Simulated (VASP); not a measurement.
**I: single point with PBE**

System: I, a sheet with vacuum.

```
I
1.0
     3.23405    0.00000    0.00000
     0.00000    3.23405    0.00000
     0.00000    0.00000   23.80000
I
1
Direct
  0.50000 0.50000 0.29412
```

The cell was generated, and may not be a known phase.

```yaml
Program: VASP 6.6.1
Task: single point
Functional: PBE
Potentials_or_basis: VASP PAW PBE potentials, release 64 (I)
Cutoff: 400 eV
k_mesh: 6 × 6 × 1
Occupations: gaussian, width 0.1 eV
Spin: no spin polarisation
Dipole_correction: yes
Further_INCAR_settings: ALGO = Normal; EDIFF = 1e-06; NBANDS = 10; NELMDL = -8
```

```
Band gap on the k mesh : zero (an odd number of electrons rules out a gap without spin polarisation)
```

Levels at points of the mesh, in eV from the Fermi level:
```csv
k point,band 1,band 2,band 3,band 4,band 5,band 6,band 7,band 8
"(0.00, 0.00, 0.00)",-13.28,-2.64,1.19,1.19,4.74,5.71,5.88,6.63
"(0.50, 0.00, 0.00)",-11.98,-4.68,-1.32,2.16,5.61,7.93,8.60,9.18
"(0.50, 0.50, 0.00)",-10.67,-3.48,-3.48,-0.14,4.46,7.94,7.94,10.38
```

It took 22 s on 1 thread of Intel Xeon 8481C, on a shared host, peak memory 0.26 GiB.

Caveat: spin-orbit coupling is left out, which moves the levels of the heavy elements; an odd number of electrons without spin polarisation forces a metal; a magnetic or distorted state may lie lower.
